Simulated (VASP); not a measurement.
Wanted: the native input for a VASP 6.6.1 run.

```yaml
Task: single point
Functional: PBE
Potentials_or_basis: VASP PAW PBE potentials, release 64 (Sn_d, O)
Cutoff: 520 eV
k_mesh: 10 × 10 × 8
Occupations: gaussian, width 0.05 eV
Spin: no spin polarisation
Dipole_correction: no
Further_INCAR_settings: ALGO = Normal; EDIFF = 1e-06; NBANDS = 28
```

The structure of SnO lies in POSCAR:

```
SnO
1.0
    4.0218442651      0.0000000000      0.0000000000
    0.0000000000      4.0218442651      0.0000000000
    0.0000000000      0.0000000000      5.0719346970
Sn O
2 2
Direct
   -0.0323234793      0.5000000000      0.2284856918
    0.5323234793      0.0000000000      0.7715143082
    0.0034824310      0.0000000000      0.0000000000
    0.4965175690      0.5000000000      0.0000000000
```

This cell differs from its parent crystal: atoms displaced along a vibrational mode, the cell strained.

The input as run:

INCAR

```
  PREC = Accurate
  ENCUT = 520
  EDIFF = 1E-6
  ISMEAR = 0
  SIGMA = 0.05
  LREAL = False
  LASPH = True
  NELM = 100
  ALGO = Normal
  ISIF = 2
  LWAVE = False
  LCHARG = True
  GGA = PE
  LELF = True
  LVHAR = True
  NBANDS = 28
```

KPOINTS

```
regular mesh
0
Gamma
  10 10 8
```

Potentials or basis: VASP PAW PBE potentials, release 64 (Sn_d, O).

Command:

```sh
$ cat potpaw_PBE.64/Sn_d/POTCAR potpaw_PBE.64/O/POTCAR > POTCAR
$ mpirun -np 1 vasp_std > vasp.out
```

Results of the run:

| Property | Result |
| --- | --- |
| Pressure | -5.1 GPa |
| Largest force | 0.687 eV/Å |
| Band gap on the k mesh | 0.87 eV (least direct gap 1.84 eV) |

Caveat: the cell differs from its parent crystal (atoms displaced along a vibrational mode, the cell strained); the cell stands under tension; spin-orbit coupling is left out, which moves the levels of the heavy elements.

It took 13 min on 1 thread of AMD EPYC 7R13 (shared host), peak memory 0.53 GiB.
